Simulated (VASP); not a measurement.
# Ti in VASP: notebook

Ti is run at these levels: PBE; tasks: single point, relaxation of cell and atoms.

All numbers are computed with VASP 6.6.1; they aren't measurements. Logs are shortened: lines on timing, memory, paths and dates and some standing lists are left out, and cuts for length are marked.

### 1 The cell of the first run

The cell holds a slab with vacuum, 1 atom: a = 2.665 Å, b = 2.665 Å, c = 16.000 Å, α = 90.00°, β = 90.00°, γ = 120.00°.

### 2 Single point, PBE

Input file INCAR:

```
  ALGO = Normal
  DIPOL = 0.5 0.5 0.500
  EDIFF = 1E-6
  EFIELD = -0.1
  ENCUT = 400
  GGA = PE
  GGA_COMPAT = F
  IDIPOL = 3
  ISIF = 2
  ISMEAR = -1
  LASPH = T
  LCHARG = F
  LDIPOL = T
  LREAL = F
  LWAVE = F
  NBANDS = 12
  NELM = 120
  NELMDL = -8
  PREC = Accurate
  SIGMA = 0.03
```

Input file KPOINTS:

```
k-points
0
Gamma
  15 15 1
```

Input file POSCAR:

```
Ti
1.0
    2.6654937221      0.0000000000      0.0000000000
   -1.3327468611      2.3083852770      0.0000000000
    0.0000000000      0.0000000000     16.0000000000
Ti
1
Direct
    0.0000000000      0.0000000000      0.5000000000
```

Potentials or basis: VASP PAW PBE potentials, release 64 (Ti_sv).

On the command line:

```
> cat potpaw_PBE.64/Ti_sv/POTCAR > POTCAR
> mpirun -np 1 vasp_std > vasp.out
```

OUTCAR:

```text
EDIFF = 1E-6
   ENCUT = 400
   GGA = PE
   ISIF = 2
   ISMEAR = -1
   LASPH = T
   LREAL = F
   NELM = 120
   NELMDL = -8
   PREC = Accurate

 ion  position               nearest neighbor table
   1  0.000  0.000  0.500-

  LATTYP: Found a hexagonal cell.
 ALAT       =     2.6654937221
 C/A-ratio  =     6.0026402866

  Lattice vectors:

 A1 = (   2.6654937221,   0.0000000000,   0.0000000000)
 A2 = (  -1.3327468611,   2.3083852770,   0.0000000000)
 A3 = (   0.0000000000,   0.0000000000,  16.0000000000)

Analysis of symmetry for initial positions (statically):
=====================================================================
 Subroutine PRICEL returns:
 Original cell was already a primitive cell.

 Routine SETGRP: Setting up the symmetry group for a
 hexagonal supercell.

 Subroutine GETGRP returns: Found 24 space group operations
 (whereof 24 operations were pure point group operations)
 out of a pool of 24 trial point group operations.

The static configuration has the point symmetry D_6h.

Analysis of symmetry for dynamics (positions and initial velocities):
=====================================================================
 An external electric field (EFIELD) may reduce the allowed symmetry operations
 Subroutine PRICEL returns:
 Original cell was already a primitive cell.

 Routine SETGRP: Setting up the symmetry group for a
 hexagonal supercell.

 Subroutine GETGRP returns: Found 12 space group operations
 (whereof 12 operations were pure point group operations)
 out of a pool of 24 trial point group operations.

The dynamic configuration has the point symmetry C_6v.

 Subroutine INISYM returns: Found 12 space group operations
 (whereof 12 operations are pure point group operations),
 and found     1 'primitive' translations

----------------------------------------------------------------------------------------

                                     Primitive cell

  volume of cell :      98.4478

  direct lattice vectors                    reciprocal lattice vectors
     2.665493722  0.000000000  0.000000000     0.375165018  0.216601624  0.000000000
    -1.332746861  2.308385277  0.000000000     0.000000000  0.433203248  0.000000000
     0.000000000  0.000000000 16.000000000     0.000000000  0.000000000  0.062500000

  length of vectors
     2.665493722  2.665493722 16.000000000     0.433203248  0.433203248  0.062500000

  position of ions in fractional coordinates (direct lattice)
     0.000000000  0.000000000  0.500000000

  ion indices of the primitive-cell ions
   primitive index   ion index
                 1           1

----------------------------------------------------------------------------------------

 KPOINTS: k-points

Automatic generation of k-mesh.
 Grid dimensions read from file:
 generate k-points for:   15   15    1

 Generating k-lattice:

  Cartesian coordinates                     Fractional coordinates (reciprocal lattice)
     0.025011001  0.014440108  0.000000000     0.066666667  0.000000000  0.000000000
     0.000000000  0.028880217  0.000000000     0.000000000  0.066666667  0.000000000
     0.000000000  0.000000000  0.062500000     0.000000000  0.000000000  1.000000000

  Length of vectors
     0.028880217  0.028880217  0.062500000

  Shift w.r.t. Gamma in fractional coordinates (k-lattice)
     0.000000000  0.000000000  0.000000000

 Subroutine IBZKPT returns following result:
 ===========================================

 Found     27 irreducible k-points:

 Following reciprocal coordinates:
            Coordinates               Weight
  0.000000  0.000000  0.000000      1.000000
  0.066667  0.000000  0.000000      6.000000
  0.133333  0.000000  0.000000      6.000000
  0.200000  0.000000  0.000000      6.000000
  0.266667  0.000000  0.000000      6.000000
  0.333333  0.000000  0.000000      6.000000
[... 16 lines left out ...]
  0.333333  0.200000  0.000000     12.000000
  0.400000  0.200000  0.000000      6.000000
 [... further k-points ...]
   k-points           NKPTS =     27   k-points in BZ     NKDIM =     27   number of bands    NBANDS=     12
   number of dos      NEDOS =    301   number of ions     NIONS =      1
   total plane-waves  NPLWV =  34992
   dimension x,y,z NGX =    18 NGY =   18 NGZ =  108
   dimension x,y,z NGXF=    36 NGYF=   36 NGZF=  216
   ions per type =               1
   NGX,Y,Z   is equivalent  to a cutoff of  11.23, 11.23, 11.22 a.u.
   NGXF,Y,Z  is equivalent  to a cutoff of  22.45, 22.45, 22.44 a.u.
 SYSTEM =  unknown system
   PREC   = accura    normal or accurate (medium, high low for compatibility)
   ISTART =      0    job   : 0-new  1-cont  2-samecut
   ICHARG =      2    charge: 1-file 2-atom 10-const
   ISPIN  =      1    spin polarized calculation?
   LNONCOLLINEAR =      F non collinear calculations
   LSORBIT =      F    spin-orbit coupling
   LASPH  =      T    aspherical Exc in radial PAW
   ENCUT  =  400.0 eV  29.40 Ry    5.42 a.u.   4.35  4.35 26.09*2*pi/ulx,y,z
   NELM   =    120;   NELMIN=  2; NELMDL= -8     # of ELM steps
   EDIFF  = 0.1E-05   stopping-criterion for ELM
   LREAL  =      F    real-space projection
   EDIFFG = 0.1E-04   stopping-criterion for IOM
   NSW    =      0    number of steps for IOM
   IBRION =     -1    ionic relax: 0-MD 1-quasi-New 2-CG
   NFREE  =      0    steps in history (QN), initial steepest desc. (CG)
   ISIF   =      2    stress and relaxation
   ISYM   =      2    0-nonsym 1-usesym 2-fastsym
   POTIM  = 0.5000    time-step for ionic-motion
   TEBEG  =    0.0;   TEEND  =   0.0 temperature during run
   PSTRESS=    0.0 pullay stress
   NELECT =      12.0000    total number of electrons
   NUPDOWN=      -1.0000    fix difference up-down
   EMIN   =  10.00;   EMAX   =-10.00  energy-range for DOS
   EFERMI =   0.00;   METHOD = LEGACY
   ISMEAR =    -1;   SIGMA  =   0.03  broadening in eV -4-tet -1-fermi 0-gaus
   EFERMI_NEDOS =   21; number of points for ismear=-14 and -15
   IALGO  =     38    algorithm
   IMIX   =      4    mixing-type and parameters
     AMIX     =   0.40;   BMIX     =  1.00
     AMIX_MAG =   1.60;   BMIX_MAG =  1.00
  volume/ion in A,a.u.               =      98.45       664.36
  Fermi-wavevector in a.u.,A,eV,Ry     =   0.811708  1.533906  8.964473  0.658870
  Thomas-Fermi vector in A             =   1.921117
   LORBIT       =      0    0 simple, 1 ext, 2 COOP (PROOUT), +10 PAW based schemes
   GGA     = PE    functional components
   LHFCALC =     F    Hartree Fock is set to
   AEXX    =    0.0000 exact exchange contribution
   IVDW    =     0    specifies the selected vdW correction
   LEPSILON=     F    determine dielectric tensor
   LRPA    =     F    only Hartree local field effects (RPA)
 non-spin polarized calculation
  energy-cutoff  :      400.00
  volume of cell :       98.45
 maximum number of plane-waves:      1847
 NGX is ok and might be reduce to    18
   NGX =  9   NGY =  9   NGZ = 53

 dipolmoment           0.000000      0.000000      0.000098 electrons x Angstroem

 number of electron      12.0000011 magnetization

 dipolmoment           0.000000      0.000000     -0.017099 electrons x Angstroem

 Free energy of the ion-electron system (eV)
  ---------------------------------------------------
  ext. energy  EPLUGINS =         0.00000000
  ---------------------------------------------------
  free energy    TOTEN  =        -5.95149412 eV

  energy without entropy =       -5.94385650  energy(sigma->0) =       -5.94767531

 E-fermi :  -2.0289     XC(G=0):  -3.1158

 val. band max:       -2.0737481065   @ k =   0.3333   0.2667   0.0000
 cond. band min:      -2.0269671762   @ k =   0.1333   0.0667   0.0000
 fundamental gap:      0.0467809302
 Fermi energy:        -2.0289231289

 k-point     1 :       0.0000    0.0000    0.0000
  band No.  band energies     occupation
      1     -58.5949      2.00000
      2     -34.8884      2.00000
      3     -34.2317      2.00000
      4     -34.2317      2.00000
      5      -6.2355      2.00000
      6      -2.3339      1.99992
      7      -1.8728      0.01094
      8      -0.8069      0.00000
      9      -0.8069      0.00000
     10       1.3308      0.00000
     11       1.3308      0.00000
     12       1.8408      0.00000

 k-point     2 :       0.0667    0.0000    0.0000
  band No.  band energies     occupation
      1     -58.5855      2.00000
      2     -34.8807      2.00000
      3     -34.2817      2.00000
      4     -34.2427      2.00000
      5      -6.0662      2.00000
      6      -2.2466      1.99859
      7      -1.8839      0.01580
      8      -0.9278      0.00000
      9      -0.6881      0.00000
     10       1.2743      0.00000
     11       1.2987      0.00000
     12       1.9703      0.00000

 k-point     3 :       0.1333    0.0000    0.0000
  band No.  band energies     occupation
      1     -58.5592      2.00000
      2     -34.8589      2.00000
      3     -34.4217      2.00000
      4     -34.2735      2.00000
      5      -5.5832      2.00000
      6      -2.0069      0.64890
      7      -1.9440      0.11121
      8      -1.2213      0.00000
      9      -0.3422      0.00000
     10       1.2090      0.00000
     11       1.2693      0.00000
     12       2.3370      0.00000

 k-point     4 :       0.2000    0.0000    0.0000
  band No.  band energies     occupation
      1     -58.5199      2.00000
      2     -34.8267      2.00000
      3     -34.6248      2.00000
      4     -34.3187      2.00000
      5      -4.8773      2.00000
      6      -2.0975      1.81546
      7      -1.8172      0.00172
      8      -1.3512      0.00000
      9       0.1978      0.00000
     10       1.0795      0.00000
     11       1.5140      0.00000
     12       2.9344      0.00000

 k-point     5 :       0.2667    0.0000    0.0000
  band No.  band energies     occupation
      1     -58.4747      2.00000
      2     -34.8535      2.00000
      3     -34.7894      2.00000
      4     -34.3702      2.00000
      5      -4.1912      2.00000
      6      -2.3254      1.99990
      7      -1.8321      0.00283
      8      -0.9246      0.00000
      9       0.8725      0.00000
     10       0.9343      0.00000
     11       2.0724      0.00000
     12       3.7631      0.00000
[... 228 lines left out ...]
      1     -58.4207      2.00000
      2     -35.0186      2.00000
      3     -34.7451      2.00000
      4     -34.5390      2.00000
      5      -2.8178      2.00000
      6      -2.4058      1.99999
      7      -2.4002      1.99999
      8      -0.5743      0.00000
      9       0.2449      0.00000
     10       2.2820      0.00000
     11       3.3043      0.00000
     12       5.0964      0.00000

 k-point    22 :       0.2667    0.2000    0.0000
  band No.  band energies     occupation
      1     -58.3885      2.00000
      2     -35.1189      2.00000
      3     -34.7187      2.00000
      4     -34.6344      2.00000
      5      -2.7717      2.00000
      6      -2.4262      2.00000
      7      -1.8065      0.00121
      8      -0.1598      0.00000
      9      -0.1372      0.00000
     10       3.1785      0.00000
     11       4.3879      0.00000
     12       6.3105      0.00000

 k-point    23 :       0.3333    0.2000    0.0000
  band No.  band energies     occupation
      1     -58.3663      2.00000
      2     -35.1819      2.00000
      3     -34.7038      2.00000
      4     -34.7007      2.00000
      5      -2.9595      2.00000
      6      -2.4054      1.99999
      7      -1.0484      0.00000
      8      -0.4303      0.00000
      9       0.1543      0.00000
     10       4.0758      0.00000
     11       5.6467      0.00000
     12       7.4196      0.00000

 k-point    24 :       0.4000    0.2000    0.0000
  band No.  band energies     occupation
      1     -58.3585      2.00000
      2     -35.2032      2.00000
      3     -34.7292      2.00000
      4     -34.6943      2.00000
      5      -3.0272      2.00000
      6      -2.3888      1.99999
      7      -0.7402      0.00000
      8      -0.5430      0.00000
      9       0.2703      0.00000
     10       4.6529      0.00000
     11       6.5928      0.00000
     12       6.7547      0.00000

 [... further k-points ...]

------------------------ aborting loop because EDIFF is reached ----------------------------------------

 vacuum level on the upper side and lower side of the slab       (xc-potential included)         0.412        -0.682

  FORCE on cell =-STRESS in cart. coord.  units (eV):
  Direction    XX          YY          ZZ          XY          YZ          ZX
  --------------------------------------------------------------------------------------
  -------------------------------------------------------------------------------------
  Total       -0.1593922     -0.1593922     -0.0987025      0.0000000      0.0000000      0.0000000
  in kB       -2.5940104     -2.5940104     -1.6063233      0.0000000      0.0000000      0.0000000
  external PRESSURE =      -2.2647814 kB  Pullay stress =       0.0000000 kB

 VOLUME and BASIS-vectors are now :
 -----------------------------------------------------------------------------
  energy-cutoff  :      400.00
  volume of cell :       98.45
      direct lattice vectors                 reciprocal lattice vectors
     2.665493722  0.000000000  0.000000000     0.375165018  0.216601624  0.000000000
    -1.332746861  2.308385277  0.000000000     0.000000000  0.433203248  0.000000000
     0.000000000  0.000000000 16.000000000     0.000000000  0.000000000  0.062500000

 POSITION                                       TOTAL-FORCE (eV/Angst)
 -----------------------------------------------------------------------------------
      0.00000      0.00000      8.00000         0.000000      0.000000     -0.000040
 -----------------------------------------------------------------------------------
    total drift:                               -0.000000     -0.000000     -0.000040

  FREE ENERGIE OF THE ION-ELECTRON SYSTEM (eV)
  ---------------------------------------------------
  free  energy   TOTEN  =        -5.9514941189 eV

  energy  without entropy=       -5.9438564986  energy(sigma->0) =       -5.94767531

 vacuum level on the upper side and lower side of the slab         2.812         1.729
```

Wall time 37 s (1 thread of Intel Xeon 8481C, shared host); peak memory 0.18 GiB.

What came out:

```
Free energy            : -5.9515 eV
Band gap on the k mesh : zero (bands 6 and 7 overlap by 0.55 eV)
```

### 3 Relaxation of cell and atoms, PBE

This run uses another cell than the first one.

Input file INCAR:

```
SYSTEM = Ti
PREC = Accurate
ENCUT = 500
EDIFF = 1E-7
ISMEAR = -1
SIGMA = 0.03
LREAL = .False.
LASPH = .True.
NELM = 120
ALGO = Normal
ISIF = 3
LWAVE = .False.
LCHARG = .False.
LDIPOL = .True.
IDIPOL = 3
DIPOL = 0.5 0.5 0.462
GGA = PE
IBRION = 2
NSW = 32
EDIFFG = -0.01
GGA_COMPAT = .False.
NELMIN = 4
NELMDL = -8
```

Input file KPOINTS:

```
regular mesh
0
Gamma
  15 15 1
  0 0 0
```

Input file POSCAR:

```
Ti
1.0
    2.6654937221      0.0000000000      0.0000000000
   -1.3327468611      2.3083852770      0.0000000000
    0.0000000000      0.0000000000     23.8000000000
Ti
1
Direct
    0.0000000000      0.0000000000      0.4621848740
```

Potentials or basis: VASP PAW PBE potentials, release 64 (Ti_sv).

On the command line:

```
> cat potpaw_PBE.64/Ti_sv/POTCAR > POTCAR
> mpirun -np 1 vasp_std > vasp.out
```

It took 2.4 min on 1 thread of Intel Xeon 8481C, shared host; peak memory 0.27 GiB.

Results (log left out):

```yaml
Free_energy: -5.9596 eV
Relaxed_cell: a = 2.659 Å, b = 2.659 Å, c = 23.792 Å, α = 90.00°, β = 90.00°, γ = 120.00°
Space_group_after_relaxing_to_0.1_Å: P6/mmm (No. 191)
Energy_gained_by_relaxing: 0.2 meV/atom
Ionic_steps: 4
Band_gap_on_the_k_mesh: zero (bands 6 and 7 overlap by 0.56 eV)
```

The path:
```csv
step,energy change (eV),largest force (eV/Å),pressure (GPa),volume (Å³)
1,0.0000,0.0000,-0.06,146.44
2,-0.0001,0.0000,0.03,145.23
3,-0.0002,0.0000,0.00,145.66
4,-0.0002,0.0000,0.00,145.67
```

Final structure:
```
CELL_PARAMETERS angstrom
2.65890 0.00000 0.00000
-1.32945 2.30268 0.00000
0.00000 0.00000 23.79232
ATOMIC_POSITIONS crystal
Ti 0.00000 0.00000 0.46218
```

Levels at points of the mesh, in eV from the Fermi level:
```tsv
k point	band 4	band 5	band 6	band 7	band 8	band 9
(0.00, 0.00, 0.00)	-32.18	-4.23	-0.31	0.16	1.23	1.23
```

The gap in the log of VASP goes by the Fermi energy; the results here count the filled bands.